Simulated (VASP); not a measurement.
A run of VASP 6.6.1 is set up as follows.

The input INCAR:

```
PREC = Accurate ; ENCUT = 500
EDIFF = 1E-6 ; ISMEAR = -1
SIGMA = 0.08 ; LREAL = F
LASPH = T ; NELM = 120
ALGO = Normal ; ISIF = 2
LWAVE = F ; LCHARG = F
GGA = PE ; NBANDS = 8
GGA_COMPAT = F
```

KPOINTS

```
Automatic mesh
0
Gamma
  15 15 15
```

Contents of POSCAR:

```
Sb
1.0
    0.0000000000      2.2227421566      2.2227421566
    2.2227421566      0.0000000000      2.2227421566
    2.2227421566      2.2227421566      0.0000000000
Sb
1
Direct
    0.0000000000      0.0000000000      0.0000000000
```

Potentials or basis: VASP PAW PBE potentials, release 64 (Sb).

The run is started by

```console
$ cat potpaw_PBE.64/Sb/POTCAR > POTCAR
$ mpirun -np 1 vasp_std > vasp.out
```

Task: What does it give for the band gap on the k mesh?

Result: Zero (an odd number of electrons rules out a gap without spin polarisation).

Task: What does it give for the pressure?

Result: 22.0 GPa.

Caveat: the cell stands under pressure; spin-orbit coupling is left out, which moves the levels of the heavy elements; an odd number of electrons without spin polarisation forces a metal; a magnetic or distorted state may lie lower.

Run time: the PBE single point behind this needed 6.2 s of wall time on one MPI rank of Intel Xeon 8481C. The host was shared with other jobs.
